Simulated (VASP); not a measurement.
A run of VASP 6.6.1 is set up as follows.

INCAR

```
SYSTEM = Mg2NCl
PREC     = Accurate       ! precision mode
ENCUT    = 520            ! plane-wave cutoff, eV
EDIFF    = 1E-6           ! SCF threshold, eV
ISMEAR   = -1             ! smearing method
SIGMA    = 0.05           ! smearing width, eV
LREAL    = Auto         
LASPH    = .True.         ! aspherical terms in the spheres
NELM     = 60             ! most SCF steps
ALGO     = Normal         ! electronic algorithm
ISIF     = 2              ! what is computed and relaxed
LWAVE    = .False.        ! write WAVECAR
LCHARG   = .True.         ! write CHGCAR
GGA      = PE             ! functional
IVDW     = 12             ! dispersion correction
LELF     = .True.         ! ELF
LVHAR    = .True.       
NBANDS   = 46             ! bands
```

The input KPOINTS:

```
regular mesh
0
Gamma
  2 2 2
  0 0 0
```

Contents of POSCAR:

```
Mg2NCl
1.0
   -3.3213330000     -1.9175730000      6.0029770000
    3.3213330000     -1.9175730000      6.0029770000
    0.0000000000      3.8351450000      6.0029770000
Mg N Cl
8 4 4
Direct
    0.1798518969      0.2295307457      0.2475580720
    0.7929041393      0.7521975916      0.8100463898
    0.7184045857      0.6957931824      0.2116288842
    0.3340945050      0.2687291833      0.7541197083
    0.7247095320      0.2187379838      0.7328874093
    0.2660821162      0.7779549095      0.2720932876
    0.2432562723      0.7216786407      0.7133323867
    0.7704355377      0.2610617411      0.2399052269
    0.5060192134      0.5030986993      0.5140763291
   -0.0119752324      0.0013326774      0.4874892928
    0.0124122329      0.4951702099      0.0056129267
    0.5086788717     -0.0123167646     -0.0116526038
    0.0213936965      0.0247357282     -0.0167773215
    0.4588176698      0.5455900590     -0.0136826269
    0.4620078380      0.0304943463      0.4787325880
    0.0221192309      0.4641405519      0.5427796421
```

Potentials or basis: VASP PAW PBE potentials, release 64 (Mg, N, Cl).

Run with:

```bash
$ cat potpaw_PBE.64/Mg/POTCAR potpaw_PBE.64/N/POTCAR potpaw_PBE.64/Cl/POTCAR > POTCAR
$ mpirun -np 1 vasp_std > vasp.out
```

(1) What does it give for the pressure?

(2) Predict the largest force.

(3) Estimate the band gap on the k mesh.

## Answers

(1) 0.4 GPa.

(2) 2.739 eV/Å.

(3) 1.92 eV.

Caveat: the k points lie up to 0.57 Å⁻¹ apart; the atoms stand as in a frame of molecular dynamics; forces of over 1 eV/Å act on the atoms, so gaps and moduli don't describe the material at rest.

The PBE+D3(BJ) single point behind this (16 atoms in its input) took 1.9 min (wall time) on one MPI rank of Intel Xeon 6975P-C (Granite Rapids). The host was shared with other jobs.
